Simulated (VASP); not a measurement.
# SnC4: relaxation of cell and atoms with PBE

SnC4:

```
Sn C
1.0
     0.00000    3.55051    3.55051
     3.55051    0.00000    3.55051
     3.55051    3.55051    0.00000
Sn C
1 4
Direct
  0.50000 0.50000 0.50000
  0.91099 0.91099 0.91099
  0.91099 0.91099 0.26702
  0.91099 0.26702 0.91099
  0.26702 0.91099 0.91099
```

The cell was generated, and may not be a known phase.

- Program: VASP 6.6.1
- Task: relaxation of cell and atoms
- Functional: PBE
- Potentials or basis: VASP PAW PBE potentials, release 64 (Sn_d, C)
- Cutoff: 600 eV
- k mesh: 4 × 4 × 4
- Occupations: gaussian, width 0.2 eV
- Spin: no spin polarisation
- Dipole correction: no
- Further INCAR settings: ALGO = Normal; EDIFF = 1e-07; IBRION = 2; EDIFFG = -0.08; NSW = 36; ISIF = 3

```
Relaxed volume                        : 11.70 Å³/atom
Relaxed cell                          : a = 4.358 Å, b = 4.358 Å, c = 4.358 Å, α = 60.00°, β = 60.00°, γ = 60.00°
Space group after relaxing (to 0.1 Å) : F-43m (No. 216)
Energy gained by relaxing             : 489.4 meV/atom
Ionic steps                           : 12
Pressure after relaxing               : 0.0 GPa
Largest force after relaxing          : 0.022 eV/Å
Band gap on the k mesh                : zero (bands 15 and 16 overlap by 0.77 eV)
```

Forces on the atoms (eV/Å):
```
Sn   0.000  0.000  0.000
C    0.013  0.013  0.013
C   -0.013 -0.013  0.013
C   -0.013  0.013 -0.013
C    0.013 -0.013 -0.013
```

Step by step:
| step | energy change (eV) | largest force (eV/Å) | pressure (GPa) | volume (Å³) |
| --- | --- | --- | --- | --- |
| 1 | 0.0000 | 3.6173 | -19.06 | 89.52 |
| 2 | 0.4909 | 13.3461 | 33.04 | 64.66 |
| 3 | -1.9825 | 0.5003 | -5.34 | 75.00 |
| 4 | -1.9871 | 0.7060 | -4.67 | 74.67 |
| 5 | -1.9884 | 0.8860 | -4.08 | 74.39 |
| 6 | -2.1906 | 0.4444 | -4.24 | 69.71 |
| 7 | -2.4082 | 0.8525 | -0.35 | 56.91 |
| 8 | -2.4243 | 0.1806 | -2.89 | 61.33 |
| 9 | -2.4365 | 0.3657 | -2.30 | 59.84 |
| 10 | -2.4373 | 0.4114 | -2.14 | 59.51 |
| 11 | -2.3799 | 1.1391 | 6.41 | 56.02 |
| 12 | -2.4471 | 0.0218 | -0.01 | 58.51 |

Final structure:
```
Sn C
1.0
     0.00000    3.08122    3.08122
     3.08122    0.00000    3.08122
     3.08122    3.08122    0.00000
Sn C
1 4
Direct
  0.50000 0.50000 0.50000
  0.90987 0.90987 0.90987
  0.90987 0.90987 0.27038
  0.90987 0.27038 0.90987
  0.27038 0.90987 0.90987
```

Levels at points of the mesh, in eV from the Fermi level:
```
           k point  band 12  band 13  band 14  band 15  band 16  band 17  band 18  band 19
(0.00, 0.00, 0.00)    -1.91    -1.91    -1.76    -1.76     0.28     3.49     3.49     3.49
(0.50, 0.00, 0.00)    -3.45    -2.82    -0.97    -0.35    -0.35     4.66     5.40     5.40
(0.50, 0.50, 0.00)    -2.09    -0.88    -0.03    -0.03     2.25     3.02     3.22     3.22
```

It took 3.6 min on 1 thread of Intel Xeon 8481C (shared host), peak memory 0.25 GiB.

Caveat: the k points lie up to 0.44 Å⁻¹ apart in the final cell, too coarse for converged energies and pressures of a metal; the volume moved by over 15 % at a fixed basis, so the end points are rough; semilocal functionals underestimate gaps, and a narrow one can read as zero; spin-orbit coupling is left out, which moves the levels of the heavy elements.
